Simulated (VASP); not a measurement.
A run of VASP 6.6.1 is set up as follows.

File INCAR:

```
SYSTEM = Se
  ALGO = All
  EDIFF = 1E-7
  EDIFFG = -0.01
  ENCUT = 500
  GGA = PE
  GGA_COMPAT = .FALSE.
  IBRION = 2
  ISEARCH = 1
  ISIF = 3
  ISMEAR = 0
  KPAR = 4
  LASPH = .TRUE.
  LCHARG = .FALSE.
  LREAL = .FALSE.
  LWAVE = .FALSE.
  NELM = 300
  NELMIN = 4
  NSW = 100
  PREC = Accurate
  SIGMA = 0.02
```

Contents of KPOINTS:

```
k-points
0
G
  6 6 6
  0 0 0
```

The input POSCAR:

```
Se
1.0
    4.2329583334      0.0000000000      0.0000000000
   -0.0140916450      4.9971237789      0.0000000000
   -0.2573490703     -0.5828253075      5.6982290328
Se
3
Direct
    0.9451991335      0.6404609947      0.6001251801
    0.9696489116      0.3525239391      0.9046265299
    0.6134675511      0.9965458588      0.7547964230
```

Potentials or basis: VASP PAW PBE potentials, release 64 (Se).

Run with:

```console
$ cat potpaw_PBE.64/Se/POTCAR > POTCAR
$ mpirun -np 4 vasp_std > vasp.out
```

Predict the space group after relaxing (to 0.1 Å).

P1 (No. 1).

Estimate the relaxed volume.

36.54 Å³/atom.

Predict the band gap on the k mesh.

1.40 eV (least direct gap 1.53 eV).

Final structure:
```xyz
3
Lattice="4.1977 -0.0320 -0.4018 -0.0425 4.9454 -0.7356 -0.8268 -1.4878 5.5839" Properties=species:S:1:pos:R:3 pbc="T T T"
Se    3.2841    1.9790    2.4808
Se   -0.7257    0.6615    4.8341
Se    1.9043    3.7880    3.2247
```

A k mesh can miss the band edges.

The PBE cell relaxation behind this (3 atoms in its input) took 29 min of wall time on 4 MPI ranks of Intel Xeon Platinum 8259CL (Skylake/Cascade Lake). The host was shared with other jobs.
